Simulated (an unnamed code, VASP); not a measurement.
Two plane-wave programs on SnS2

The input POSCAR:

```
SnS2
1.0
    3.6686266267      0.0000000000      0.0000000000
   -1.8343133133      3.1771238557      0.0000000000
    0.0000000000      0.0000000000      5.8096313574
Sn S
1 2
Direct
    0.0000000000      0.0000000000      0.0000000000
    0.3333333333      0.6666666667      0.2544694042
    0.6666666667      0.3333333333      0.7455305958
```

INCAR.step1

```
SYSTEM = SnS2
PREC = Accurate ; ENCUT = 400
EDIFF = 1E-5 ; ISMEAR = 0
SIGMA = 0.01 ; LREAL = .False.
LASPH = .True. ; NELM = 120
ALGO = Normal ; ISIF = 2
LWAVE = .True. ; LCHARG = .False.
GGA = PE ; NBANDS = 20
GGA_COMPAT = .False.
```

File INCAR.step2:

```
SYSTEM = SnS2
PREC = Accurate ; ENCUT = 400
EDIFF = 1E-6 ; ISMEAR = 0
SIGMA = 0.01 ; LREAL = .False.
LASPH = .True. ; NELM = 120
ALGO = Normal ; ISIF = 2
LWAVE = .False. ; LCHARG = .False.
GGA = PE ; LHFCALC = .True.
AEXX = 1.0 ; ALDAC = 0.0
AGGAC = 0.0 ; PRECFOCK = Normal
ISTART = 1 ; NBANDS = 20
GGA_COMPAT = .False.
```

File KPOINTS:

```
Automatic mesh
0
Gamma
  6 6 4
  0 0 0
```

Input for the unnamed code:

```yaml
crystal:
  lattice:
    - [3.6686266267, 0.0, 0.0]
    - [-1.8343133133, 3.1771238557, 0.0]
    - [0.0, 0.0, 5.8096313574]
  atoms:
    - { symbol: Sn, position: [0.0, 0.0, 0.0] }
    - { symbol: S, position: [0.3333333333, 0.6666666667, 0.2544694042] }
    - { symbol: S, position: [0.6666666667, 0.3333333333, 0.7455305958] }
basis:
  ecutwfc: 420
kpoints:
  mp_grid: { grid: [6, 6, 4] }
  band_path:
    path:
      - [0.0, 0.0, 0.0]
      - [0.5, 0.0, 0.0]
      - [0.3333333333, 0.3333333333, 0.0]
      - [0.0, 0.0, 0.5]
      - [0.5, 0.0, 0.5]
      - [0.3333333333, 0.3333333333, 0.5]
      - [-0.104167, 0.052083, 0.0]
      - [0.0, 0.450521, 0.322917]
    npoints: 1
hamiltonian:
  xc: hf
scf:
  occupations: { method: fixed }
  n_extra_bands: 4
output:
  eigenvalues: true
  write_density: true
  write_potential: true
  elf: true
  volumetric_format: npy
```

Alike in both runs: task single point; functional HF; k mesh 6 × 6 × 4; no spin polarisation.

```csv
,VASP,unnamed code
version,VASP 6.6.1,unnamed code
potentials or method,"VASP PAW PBE potentials, release 64 (Sn_d, S)","scalar-relativistic, plane waves, PAW"
plane-wave cutoff (eV),400,420
occupations,"gaussian, width 0.01 eV",fixed
valence electrons in the cell,26,26
```

The unnamed code gave:

- gap on the k mesh at the Fermi level (eV): 8.25
- least direct gap on the mesh (eV): 8.71

**Question.** What did VASP give for the same quantities?

**Answer.** gap on the k mesh at the Fermi level (eV): 8.28; least direct gap on the mesh (eV): 8.74.

VASP's potentials were made for PBE, not for HF.

How long it took:

- unnamed code: 72 s of wall time on 2 threads of an Arm Neoverse V2, started by `dft run input.yaml --threads 2 --pin off --max-ram 5120MiB --backend cpu --events-out ev --progress --plain --runs-dir out`.

Each time is that of a single run on a host shared with other jobs, which can slow it. A time includes anything else that the run computed. The unnamed code was a development build. These times show the scale of the cost.
